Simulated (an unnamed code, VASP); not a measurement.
**One calculation of Al2Si, two programs**

```
CELL_PARAMETERS angstrom
-0.56461 3.34759 3.36828
2.78522 2.79017 0.00141
-3.33549 6.12075 -2.21681
ATOMIC_POSITIONS crystal
Al 0.21374 0.06304 0.64217
Al 0.71543 0.57944 0.14383
Al 0.74048 0.74468 0.74941
Al 0.24472 0.26457 0.24708
Si 0.29152 0.41658 0.85813
Si 0.79410 0.93169 0.35938
```

Change from the starting cell: cell x2, atoms moved at random (sigma 0.1 Å) and cell strained at random (1.5 %), then relaxed without symmetry.

Alike in both runs: functional PBE; k mesh 6 × 6 × 6; occupations gaussian, width 0.2 eV; no spin polarisation.

The unnamed code relaxed the structure, and its values are those at the end. VASP's run is a single point on that final structure, the one shown.

|  | VASP | unnamed code |
| --- | --- | --- |
| version | VASP 6.6.1 | unnamed code |
| potentials or method | VASP PAW PBE potentials, release 64 (Al, Si), cutoff 520 eV | scalar-relativistic, plane waves, PAW |
| valence electrons in the cell | 20 | 20 |

```tsv
	VASP	unnamed code	unnamed code less VASP
gap on the k mesh at the Fermi level (eV)	none	none	-
pressure (GPa)	-0.1	0.0	+0.04
```

A gap of «none» marks a metal or a gap that the smearing closes.

How long it took:

|  | unnamed code | VASP |
| --- | --- | --- |
| wall time | 232 s | not given |
| run on | 1 thread | 1 core |
| processor | Arm Neoverse V2 | AMD EPYC 9R45 (Zen 5) |
| launch command | `dft run input.yaml --threads 1 --pin off --max-ram 2048MiB --backend cpu --events-out ev --progress --plain --runs-dir out` | `mpirun -np 1 vasp_std > vasp.out` |

Each time is that of a single run on a host shared with other jobs, which can slow it. The unnamed code's time covers its whole relaxation, of 11 steps. The unnamed code was a development build. These times show the scale of the cost.
